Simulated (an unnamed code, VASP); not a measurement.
TaH4: VASP beside the unnamed code

```
CELL_PARAMETERS angstrom
0.00000 3.01186 3.01186
3.01186 0.00000 3.01186
3.01186 3.01186 0.00000
ATOMIC_POSITIONS crystal
Ta 0.25000 0.25000 0.25000
H 0.59181 0.59181 0.59181
H 0.59181 0.59181 0.22457
H 0.59181 0.22457 0.59181
H 0.22457 0.59181 0.59181
```

Alike in both runs: task relaxation of cell and atoms; functional PBE; k mesh 4 × 4 × 4; occupations gaussian, width 0.15 eV; no spin polarisation.

```csv
,VASP,unnamed code
version,VASP 6.6.1,unnamed code
potentials or method,"VASP PAW PBE potentials, release 64 (Ta_pv, H), cutoff 600 eV","scalar-relativistic, plane waves, PAW"
valence electrons in the cell,15,17
```

The unnamed code gave:

```
gap on the k mesh at the Fermi level, each at its own relaxed structure (eV)  : none
relaxed volume (Å³/atom)                                                      : 5.85
relaxed length of the cell vector where the two differ most in proportion (Å) : 3.458
```

Q: Estimate VASP's values.

A: gap on the k mesh at the Fermi level, each at its own relaxed structure (eV): none; relaxed volume (Å³/atom): 5.87; relaxed length of the cell vector where the two differ most in proportion (Å): 3.463.

A gap of «none» marks a metal or a gap that the smearing closes. VASP's potentials hold 15 valence electrons a cell and the unnamed code's 17, so a difference there can come from the potentials and not from the codes.

The k mesh is coarse, so the values compare programs but aren't converged. Neither program's run includes spin-orbit coupling. Noted on VASP's run: the volume moved by over 15 %.

Time and hardware:

|  | VASP | unnamed code |
| --- | --- | --- |
| wall time | not given | 3.6 s |
| run on | 1 core | 1 thread |
| processor | Intel Xeon 6975P-C (Granite Rapids) | AMD EPYC 9R45 (Zen 5) |
| launch command | `mpirun -np 1 vasp_std > vasp.out` | `dft run input.yaml --threads 1 --pin off --max-ram 2560MiB --backend cpu --events-out ev --progress --plain --runs-dir out` |

Each run was timed once on a shared host, so it is rough. The unnamed code's time covers its whole relaxation, of 8 steps. The unnamed code was a development build. These times show the scale of the cost.
